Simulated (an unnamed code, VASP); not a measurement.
One calculation of Ge, two programs

INCAR

```
SYSTEM = Ge
  ALGO = Normal
  EDIFF = 1E-6
  ENCUT = 500
  GGA = CA
  GGA_COMPAT = .FALSE.
  ISIF = 2
  ISMEAR = -1
  LASPH = .TRUE.
  LCHARG = .FALSE.
  LREAL = .FALSE.
  LWAVE = .FALSE.
  NBANDS = 21
  NELM = 120
  PREC = Accurate
  SIGMA = 0.1
```

File KPOINTS:

```
k-points
0
G
  14 14 10
  0 0 0
```

POSCAR

```
Ge
1.0
   -2.4234107593      2.4266850595      1.3327210689
    2.4266850595     -2.4234107593      1.3327210689
    2.4371577662      2.4371577662     -1.3267241822
Ge
2
Direct
    0.9998962798      0.0001037202      1.0000000000
    0.7501037202      0.2498962798      0.5000000000
```

Input for the unnamed code:

```yaml
crystal:
  lattice:
    - [-2.4234107593, 2.4266850595, 1.3327210689]
    - [2.4266850595, -2.4234107593, 1.3327210689]
    - [2.4371577662, 2.4371577662, -1.3267241822]
  atoms:
    - { symbol: Ge, position: [0.9998962798, 0.0001037202, 1.0] }
    - { symbol: Ge, position: [0.7501037202, 0.2498962798, 0.5] }
hamiltonian:
  xc: lda
  pseudopotentials:
    kind: paw
    paw:
      Ge: "pseudopotentials/Ge.paw"
basis:
  ecutwfc: 420
  fft_grid_basis: typed
kpoints:
  mp_grid: { grid: [14, 14, 10], shift: [0, 0, 0] }
magnetization:
  spin_polarized: false
scf:
  occupations: { method: fermi_dirac, width: 0.1 }
  lower_state_search: "off"
output:
  stress: true
```

Alike in both runs: task single point; functional LDA; k mesh 14 × 14 × 10; occupations fermi-dirac, width 0.1 eV; no spin polarisation.

|  | VASP | unnamed code |
| --- | --- | --- |
| version | VASP 6.6.1 | unnamed code |
| potentials or method | VASP PAW LDA potentials, release 64 (Ge_d) | plane waves (420 eV) with PAW, scalar-relativistic |
| plane-wave cutoff (eV) | 500 | 420 |
| valence electrons in the cell | 28 | 28 |

|  | VASP | unnamed code | unnamed code less VASP |
| --- | --- | --- | --- |
| pressure (GPa) | 14.3 | 14.3 | -0.06 |
| traceless stress, the component that is largest in VASP (GPa) | -0.53 | -0.53 | +0.002 |

The unnamed code warns that its potentials were made for another functional, while VASP's fit it. LDA's correlation is that of Perdew and Zunger in VASP and of Perdew and Wang (1992) in the unnamed code.
